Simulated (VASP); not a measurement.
Input of a VASP 6.6.1 run:

Contents of INCAR:

```
SYSTEM = Fe
PREC = Accurate
ENCUT = 600
EDIFF = 1E-6
ISMEAR = 0
SIGMA = 0.1
LREAL = .FALSE.
LASPH = .TRUE.
NELM = 200
ALGO = Normal
ISIF = 2
LWAVE = .FALSE.
LCHARG = .FALSE.
ISPIN = 2
MAGMOM = 0.53
LORBIT = 11
NUPDOWN = 0.53
LMAXMIX = 4
GGA = PE
NBANDS = 14
GGA_COMPAT = .FALSE.
```

The input KPOINTS:

```
regular mesh
0
G
  13 13 13
  0 0 0
```

Contents of POSCAR:

```
Fe
1.0
   -1.4550000000      1.4550000000      1.4550000000
    1.4550000000     -1.4550000000      1.4550000000
    1.4550000000      1.4550000000     -1.4550000000
Fe
1
Direct
    0.0000000000      0.0000000000      0.0000000000
```

Potentials or basis: VASP PAW PBE potentials, release 64 (Fe).

Command:

```bash
$ cat potpaw_PBE.64/Fe/POTCAR > POTCAR
$ mpirun -np 1 vasp_std > vasp.out
```

Problem. Estimate the pressure.

Solution. -28.0 GPa.

Caveat: the cell stands under tension; the total moment is fixed, so each spin has its own Fermi level and the state may be an excited one.

The PBE single point behind this needed 27 s of wall time on one MPI rank of Intel Xeon 8481C. The host was shared, so the time is rough.
